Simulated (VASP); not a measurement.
**Rh: single point with PBEsol**

The system is Rh.

```xyz
1
Lattice="0.0000 1.9491 1.9966 1.9491 0.0000 1.9966 1.9491 1.9491 0.0000" Properties=species:S:1:pos:R:3 pbc="T T T"
Rh    0.0000    0.0000    0.0000
```

This cell differs from its parent crystal: strain +0.025 along x and y, +0.050 along z.

```
Program                : VASP 6.6.1
Task                   : single point
Functional             : PBEsol
Potentials or basis    : VASP PAW PBE potentials, release 64 (Rh_pv)
Cutoff                 : 520 eV
k mesh                 : 22 × 22 × 22
Occupations            : gaussian, width 0.15 eV
Spin                   : no spin polarisation
Dipole correction      : no
Further INCAR settings : ALGO = Fast; EDIFF = 1e-07; NBANDS = 14
```

```
Pressure               : -25.3 GPa
Band gap on the k mesh : zero (an odd number of electrons rules out a gap without spin polarisation)
```

Stress tensor (GPa, compression positive):
```
-23.83   0.00   0.00
  0.00 -23.83   0.00
  0.00   0.00 -28.32
```

Levels at points of the mesh, in eV from the Fermi level:
```csv
k point,band 4,band 5,band 6,band 7,band 8,band 9,band 10,band 11
"(0.00, 0.00, 0.00)",-7.33,-2.80,-2.57,-2.57,-0.98,-0.71,15.98,20.45
"(0.50, 0.00, 0.00)",-5.38,-2.82,-2.58,0.43,0.54,0.79,7.65,15.42
"(0.50, 0.50, 0.00)",-5.46,-5.13,0.48,0.82,0.82,2.78,10.62,12.96
"(0.50, 0.00, 0.50)",-5.46,-5.14,0.46,0.74,0.94,3.25,11.25,12.43
```

Run time: 2.7 min on 1 thread of Intel(R) Xeon(R) Platinum 8375C CPU @ 2.90GHz (Ice Lake), with other jobs on the host, peak memory 0.27 GiB.

Caveat: the cell differs from its parent crystal (strain +0.025 along x and y, +0.050 along z); the cell stands under tension; the PAW data sets were made with another functional, which shifts forces and pressure a little.
